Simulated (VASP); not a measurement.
# Hf3Si2O (P6/mmm) in VASP: notebook

Hf3Si2O is run at these levels: PBE; tasks: single point, relaxation of cell and atoms.

All numbers are computed with VASP 6.6.1; they aren't measurements. Logs are shortened: lines on timing, memory, paths and dates and some standing lists are left out, and cuts for length are marked.

## 1. The cell of the first run

The structure is hexagonal, space group P6/mmm (No. 191). Conventional cell: a = 6.450 Å, b = 6.450 Å, c = 3.715 Å, α = 90.00°, β = 90.00°, γ = 120.00°. Hf (site symmetry mmm) has 4 Si at 2.63 Å and 4 Hf at 3.22 Å within 3.5 Å. Within 3.5 Å of Si (site symmetry -6m2) lie 6 Hf at 2.63 Å. O (site symmetry 6/mmm) has 2 O at 3.72 Å and 12 Hf at 3.72 Å and 6 Si at 3.72 Å within 4.9 Å.

The cell was generated, and may not be a known phase.

## 2. Single point, PBE

Contents of INCAR:

```
PREC = Accurate
ENCUT = 520
EDIFF = 1E-7
ISMEAR = 0
SIGMA = 0.1
LREAL = F
LASPH = T
NELM = 60
ALGO = Normal
ISIF = 2
LWAVE = F
LCHARG = F
GGA = PE
NBANDS = 31
```

Contents of KPOINTS:

```
regular mesh
0
Gamma
  6 6 10
```

Contents of POSCAR:

```
Hf3Si2O
1.0
    6.4498366381      0.0000000000      0.0000000000
   -3.2249183190      5.5857223788      0.0000000000
    0.0000000000      0.0000000000      3.7151084847
Hf Si O
3 2 1
Direct
    0.5000000000      0.0000000000      0.5000000000
    0.0000000000      0.5000000000      0.5000000000
    0.5000000000      0.5000000000      0.5000000000
    0.3333333333      0.6666666667      0.0000000000
    0.6666666667      0.3333333333      0.0000000000
    0.0000000000      0.0000000000      0.0000000000
```

Potentials or basis: VASP PAW PBE potentials, release 64 (Hf_pv, Si, O).

On the command line:

```console
$ cat potpaw_PBE.64/Hf_pv/POTCAR potpaw_PBE.64/Si/POTCAR potpaw_PBE.64/O/POTCAR > POTCAR
$ mpirun -np 1 vasp_std > vasp.out
```

OUTCAR:

```text
PREC = Accurate
   ENCUT = 520
   EDIFF = 1E-7
   ISMEAR = 0
   LREAL = F
   LASPH = T
   NELM = 60
   ISIF = 2
   GGA = PE

 ion  position               nearest neighbor table
   1  0.500  0.000  0.500-   4 2.63   5 2.63   4 2.63   5 2.63   3 3.22   3 3.22   2 3.22   2 3.22

   2  0.000  0.500  0.500-   4 2.63   5 2.63   4 2.63   5 2.63   1 3.22   1 3.22   3 3.22   3 3.22

   3  0.500  0.500  0.500-   4 2.63   5 2.63   4 2.63   5 2.63   1 3.22   1 3.22   2 3.22   2 3.22

   4  0.333  0.667  0.000-   1 2.63   1 2.63   2 2.63   2 2.63   3 2.63   3 2.63
   5  0.667  0.333  0.000-   1 2.63   1 2.63   2 2.63   2 2.63   3 2.63   3 2.63
   6  0.000  0.000  0.000-

  LATTYP: Found a hexagonal cell.
 ALAT       =     6.4498366381
 C/A-ratio  =     0.5760004002

  Lattice vectors:

 A1 = (   6.4498366381,   0.0000000000,   0.0000000000)
 A2 = (  -3.2249183190,   5.5857223788,   0.0000000000)
 A3 = (   0.0000000000,   0.0000000000,   3.7151084847)

Analysis of symmetry for initial positions (statically):
=====================================================================
 Subroutine PRICEL returns:
 Original cell was already a primitive cell.

 Routine SETGRP: Setting up the symmetry group for a
 hexagonal supercell.

 Subroutine GETGRP returns: Found 24 space group operations
 (whereof 24 operations were pure point group operations)
 out of a pool of 24 trial point group operations.

The static configuration has the point symmetry D_6h.

Analysis of symmetry for dynamics (positions and initial velocities):
=====================================================================
 Subroutine PRICEL returns:
 Original cell was already a primitive cell.

 Routine SETGRP: Setting up the symmetry group for a
 hexagonal supercell.

 Subroutine GETGRP returns: Found 24 space group operations
 (whereof 24 operations were pure point group operations)
 out of a pool of 24 trial point group operations.

The dynamic configuration has the point symmetry D_6h.

 Subroutine INISYM returns: Found 24 space group operations
 (whereof 24 operations are pure point group operations),
 and found     1 'primitive' translations

----------------------------------------------------------------------------------------

                                     Primitive cell

  volume of cell :     133.8442

  direct lattice vectors                    reciprocal lattice vectors
     6.449836638  0.000000000  0.000000000     0.155042687  0.089513937  0.000000000
    -3.224918319  5.585722379  0.000000000     0.000000000  0.179027874  0.000000000
     0.000000000  0.000000000  3.715108485     0.000000000  0.000000000  0.269171144

  length of vectors
     6.449836638  6.449836638  3.715108485     0.179027874  0.179027874  0.269171144

  position of ions in fractional coordinates (direct lattice)
     0.500000000  0.000000000  0.500000000
     1.000000000  0.500000000  0.500000000
     0.500000000  0.500000000  0.500000000
     0.333333333  0.666666667  0.000000000
     0.666666667  0.333333333  0.000000000
     0.000000000  0.000000000  0.000000000

  ion indices of the primitive-cell ions
   primitive index   ion index
                 1           1
                 2           2
                 3           3
                 4           4
                 5           5
                 6           6

----------------------------------------------------------------------------------------

 KPOINTS: regular mesh

Automatic generation of k-mesh.
 Grid dimensions read from file:
 generate k-points for:    6    6   10

 Generating k-lattice:

  Cartesian coordinates                     Fractional coordinates (reciprocal lattice)
     0.025840448  0.014918989  0.000000000     0.166666667  0.000000000  0.000000000
     0.000000000  0.029837979  0.000000000     0.000000000  0.166666667  0.000000000
     0.000000000  0.000000000  0.026917114     0.000000000  0.000000000  0.100000000

  Length of vectors
     0.029837979  0.029837979  0.026917114

  Shift w.r.t. Gamma in fractional coordinates (k-lattice)
     0.000000000  0.000000000  0.000000000

 Subroutine IBZKPT returns following result:
 ===========================================

 Found     42 irreducible k-points:

 Following reciprocal coordinates:
            Coordinates               Weight
  0.000000  0.000000  0.000000      1.000000
  0.166667  0.000000  0.000000      6.000000
  0.333333  0.000000  0.000000      6.000000
  0.500000 -0.000000  0.000000      3.000000
  0.166667  0.166667  0.000000      6.000000
  0.333333  0.166667  0.000000     12.000000
[... 16 lines left out ...]
  0.166667  0.000000  0.300000     12.000000
  0.333333  0.000000  0.300000     12.000000
 [... further k-points ...]
   k-points           NKPTS =     42   k-points in BZ     NKDIM =     42   number of bands    NBANDS=     31
   number of dos      NEDOS =    301   number of ions     NIONS =      6
   total plane-waves  NPLWV =  64512
   dimension x,y,z NGX =    48 NGY =   48 NGZ =   28
   dimension x,y,z NGXF=    96 NGYF=   96 NGZF=   56
   ions per type =               3   2   1
   NGX,Y,Z   is equivalent  to a cutoff of  12.37, 12.37, 12.53 a.u.
   NGXF,Y,Z  is equivalent  to a cutoff of  24.74, 24.74, 25.06 a.u.
 SYSTEM =  unknown system
   PREC   = accura    normal or accurate (medium, high low for compatibility)
   ISTART =      0    job   : 0-new  1-cont  2-samecut
   ICHARG =      2    charge: 1-file 2-atom 10-const
   ISPIN  =      1    spin polarized calculation?
   LNONCOLLINEAR =      F non collinear calculations
   LSORBIT =      F    spin-orbit coupling
   LASPH  =      T    aspherical Exc in radial PAW
   ENCUT  =  520.0 eV  38.22 Ry    6.18 a.u.  11.99 11.99  6.91*2*pi/ulx,y,z
   NELM   =     60;   NELMIN=  2; NELMDL= -5     # of ELM steps
   EDIFF  = 0.1E-06   stopping-criterion for ELM
   LREAL  =      F    real-space projection
   EDIFFG = 0.1E-05   stopping-criterion for IOM
   NSW    =      0    number of steps for IOM
   IBRION =     -1    ionic relax: 0-MD 1-quasi-New 2-CG
   NFREE  =      0    steps in history (QN), initial steepest desc. (CG)
   ISIF   =      2    stress and relaxation
   ISYM   =      2    0-nonsym 1-usesym 2-fastsym
   POTIM  = 0.5000    time-step for ionic-motion
   TEBEG  =    0.0;   TEEND  =   0.0 temperature during run
   PSTRESS=    0.0 pullay stress
   NELECT =      44.0000    total number of electrons
   NUPDOWN=      -1.0000    fix difference up-down
   EMIN   =  10.00;   EMAX   =-10.00  energy-range for DOS
   EFERMI =   0.00;   METHOD = LEGACY
   ISMEAR =     0;   SIGMA  =   0.10  broadening in eV -4-tet -1-fermi 0-gaus
   EFERMI_NEDOS =   21; number of points for ismear=-14 and -15
   IALGO  =     38    algorithm
   IMIX   =      4    mixing-type and parameters
     AMIX     =   0.40;   BMIX     =  1.00
     AMIX_MAG =   1.60;   BMIX_MAG =  1.00
  volume/ion in A,a.u.               =      22.31       150.54
  Fermi-wavevector in a.u.,A,eV,Ry     =   1.129863  2.135132 17.369073  1.276591
  Thomas-Fermi vector in A             =   2.266558
   LORBIT       =      0    0 simple, 1 ext, 2 COOP (PROOUT), +10 PAW based schemes
   GGA     = PE    functional components
   LHFCALC =     F    Hartree Fock is set to
   AEXX    =    0.0000 exact exchange contribution
   IVDW    =     0    specifies the selected vdW correction
   LEPSILON=     F    determine dielectric tensor
   LRPA    =     F    only Hartree local field effects (RPA)
 non-spin polarized calculation
 Gauss-broadening in eV      SIGMA  =   0.10
  energy-cutoff  :      520.00
  volume of cell :      133.84
 maximum number of plane-waves:      3636
 NGX is ok and might be reduce to    48

 number of electron      44.0000000 magnetization

 Free energy of the ion-electron system (eV)
  ---------------------------------------------------
  ext. energy  EPLUGINS =         0.00000000
  ---------------------------------------------------
  free energy    TOTEN  =       -43.35237711 eV

  energy without entropy =      -43.33009548  energy(sigma->0) =      -43.34123629

 E-fermi :   3.1914     XC(G=0):  -9.7810

 val. band max:        3.1813826266   @ k =   0.5000  -0.0000   0.5000
 cond. band min:       3.1968276150   @ k =   0.3333   0.3333   0.5000
 fundamental gap:      0.0154449884
 Fermi energy:         3.1913546366

 k-point     1 :       0.0000    0.0000    0.0000
  band No.  band energies     occupation
      1     -27.8709      2.00000
      2     -27.8709      2.00000
      3     -27.7395      2.00000
      4     -27.6804      2.00000
      5     -27.5566      2.00000
      6     -27.4943      2.00000
[... 23 lines left out ...]
     30       6.5710      0.00000
     31       6.5710      0.00000

 k-point     2 :       0.1667    0.0000    0.0000
  band No.  band energies     occupation
      1     -27.8685      2.00000
      2     -27.8576      2.00000
      3     -27.7130      2.00000
      4     -27.6906      2.00000
      5     -27.5530      2.00000
      6     -27.4980      2.00000
[... 23 lines left out ...]
     30       6.4452      0.00000
     31       6.8943      0.00000

 k-point     3 :       0.3333    0.0000    0.0000
  band No.  band energies     occupation
      1     -27.8652      2.00000
      2     -27.8230      2.00000
      3     -27.7191      2.00000
      4     -27.6401      2.00000
      5     -27.5436      2.00000
      6     -27.5076      2.00000
[... 23 lines left out ...]
     30       6.3797      0.00000
     31       6.8104      0.00000

 k-point     4 :       0.5000   -0.0000    0.0000
  band No.  band energies     occupation
      1     -27.8640      2.00000
      2     -27.7924      2.00000
      3     -27.7468      2.00000
      4     -27.5749      2.00000
      5     -27.5360      2.00000
      6     -27.5152      2.00000
[... 635 lines left out ...]
     30       6.4928      0.00000
     31       6.5323      0.00000

 k-point    23 :       0.1667    0.0000    0.3000
  band No.  band energies     occupation
      1     -27.8629      2.00000
      2     -27.8522      2.00000
      3     -27.6994      2.00000
      4     -27.6867      2.00000
      5     -27.6225      2.00000
      6     -27.5579      2.00000
[... 23 lines left out ...]
     30       6.0076      0.00000
     31       6.6186      0.00000

 k-point    24 :       0.3333    0.0000    0.3000
  band No.  band energies     occupation
      1     -27.8594      2.00000
      2     -27.8179      2.00000
      3     -27.7150      2.00000
      4     -27.6280      2.00000
      5     -27.6115      2.00000
      6     -27.5690      2.00000
[... 23 lines left out ...]
     30       6.2582      0.00000
     31       6.5534      0.00000

 [... further k-points ...]
[... 5 lines left out ...]
  --------------------------------------------------------------------------------------
  -------------------------------------------------------------------------------------
  Total       -0.1325966     -0.1325966     -0.0964869     -0.0000000     -0.0000000      0.0000000
  in kB       -1.5872435     -1.5872435     -1.1549929     -0.0000000     -0.0000000      0.0000000
  external PRESSURE =      -1.4431600 kB  Pullay stress =       0.0000000 kB

 VOLUME and BASIS-vectors are now :
 -----------------------------------------------------------------------------
  energy-cutoff  :      520.00
  volume of cell :      133.84
      direct lattice vectors                 reciprocal lattice vectors
     6.449836638  0.000000000  0.000000000     0.155042687  0.089513937  0.000000000
    -3.224918319  5.585722379  0.000000000     0.000000000  0.179027874  0.000000000
     0.000000000  0.000000000  3.715108485     0.000000000  0.000000000  0.269171144

 POSITION                                       TOTAL-FORCE (eV/Angst)
 -----------------------------------------------------------------------------------
      3.22492      0.00000      1.85755         0.000000      0.000000      0.000000
     -1.61246      2.79286      1.85755         0.000000      0.000000      0.000000
      1.61246      2.79286      1.85755         0.000000      0.000000      0.000000
     -0.00000      3.72381      0.00000         0.000000      0.000000      0.000000
      3.22492      1.86191      0.00000        -0.000000      0.000000      0.000000
      0.00000      0.00000      0.00000         0.000000      0.000000      0.000000
 -----------------------------------------------------------------------------------
    total drift:                               -0.000000      0.000000     -0.000000

  FREE ENERGIE OF THE ION-ELECTRON SYSTEM (eV)
  ---------------------------------------------------
  free  energy   TOTEN  =       -43.3523771064 eV

  energy  without entropy=      -43.3300954771  energy(sigma->0) =      -43.34123629
```

Wall time 1.8 min (1 thread of Intel Xeon 6975P-C (Granite Rapids), shared host); peak memory 0.33 GiB.

What came out:

- Free energy: -43.3524 eV
- Pressure: -0.1 GPa
- Band gap on the k mesh: zero (bands 22 and 23 overlap by 0.82 eV)

Levels at points of the mesh, in eV from the Fermi level:
| k point | band 19 | band 20 | band 21 | band 22 | band 23 | band 24 | band 25 | band 26 |
| --- | --- | --- | --- | --- | --- | --- | --- | --- |
| (0.00, 0.00, 0.00) | -0.58 | -0.49 | -0.49 | -0.31 | 0.89 | 0.89 | 1.16 | 1.16 |
| (0.50, 0.00, 0.00) | -0.98 | -0.93 | -0.79 | -0.36 | 0.09 | 0.97 | 1.44 | 1.51 |
| (0.00, 0.00, 0.50) | -1.06 | -0.79 | -0.79 | -0.35 | -0.35 | 1.03 | 1.88 | 1.88 |
| (0.50, 0.00, 0.50) | -1.32 | -0.32 | -0.30 | -0.01 | 0.35 | 0.90 | 1.14 | 1.66 |

Caveat: spin-orbit coupling is left out, which moves the levels of the heavy elements.

(Part 1 of 2 ends here.)

The gap in the log of VASP goes by the Fermi energy; the results here count the filled bands.